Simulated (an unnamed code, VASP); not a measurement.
Two plane-wave programs on SrO

File POSCAR:

```
SrO
1.0
    0.0000000000      2.5825498098      2.5825498098
    2.5825498098      0.0000000000      2.5825498098
    2.5825498098      2.5825498098      0.0000000000
Sr O
1 1
Direct
    0.0000000000      0.0000000000      0.0000000000
    0.5000000000      0.5000000000      0.5000000000
```

The input INCAR.step1:

```
SYSTEM = SrO
ALGO = Normal
EDIFF = 1E-5
ENCUT = 520
GGA = PE
ISIF = 2
ISMEAR = -1
LASPH = .True.
LCHARG = .False.
LREAL = .False.
LWAVE = .True.
NBANDS = 15
NELM = 60
PREC = Accurate
SIGMA = 0.05
```

INCAR.step2

```
SYSTEM = SrO
ALGO = Normal
EDIFF = 1E-7
ENCUT = 520
GGA = PE
HFSCREEN = 0.2079
ISIF = 2
ISMEAR = -1
ISTART = 1
LASPH = .True.
LCHARG = .False.
LHFCALC = .True.
LREAL = .False.
LWAVE = .False.
NBANDS = 15
NELM = 60
PREC = Accurate
PRECFOCK = Normal
SIGMA = 0.05
```

KPOINTS

```
k-points
0
Gamma
  4 4 4
  0 0 0
```

Input for the unnamed code:

```yaml
crystal:
  lattice:
    - [0.0, 2.582549809786, 2.582549809786]
    - [2.582549809786, 0.0, 2.582549809786]
    - [2.582549809786, 2.582549809786, 0.0]
  atoms:
    - { symbol: Sr, position: [0.0, 0.0, 0.0] }
    - { symbol: O, position: [0.5, 0.5, 0.5] }
kpoints:
  mp_grid: { grid: [4, 4, 4] }
hamiltonian:
  xc: hse06
  pseudopotentials: { kind: paw }
scf:
  occupations: { method: fermi_dirac, width: 0.05 }
  convergence: { dr2_threshold: "1e-10 eV" }
  exx: { energy_threshold: "2e-8 eV", singularity: regularized }
output:
  forces: true
  stress: true
  eigenvalues: true
```

Alike in both runs: task single point; functional HSE06; k mesh 4 × 4 × 4; occupations fermi-dirac, width 0.05 eV; no spin polarisation.

```csv
,VASP,unnamed code
version,VASP 6.6.1,unnamed-code development build
potentials or method,"VASP PAW PBE potentials, release 64 (Sr_sv, O), cutoff 520 eV","plane waves, PAW datasets (generated soft set 1)"
valence electrons in the cell,16,16
```

VASP gave:

- gap on the k mesh at the Fermi level (eV): 4.74

Problem. Which values does the unnamed code return?

Solution. gap on the k mesh at the Fermi level (eV): 4.79.

The k mesh is coarse, so the values compare programs but aren't converged.

Command: `mpirun -np 1 vasp_std > vasp.out`.
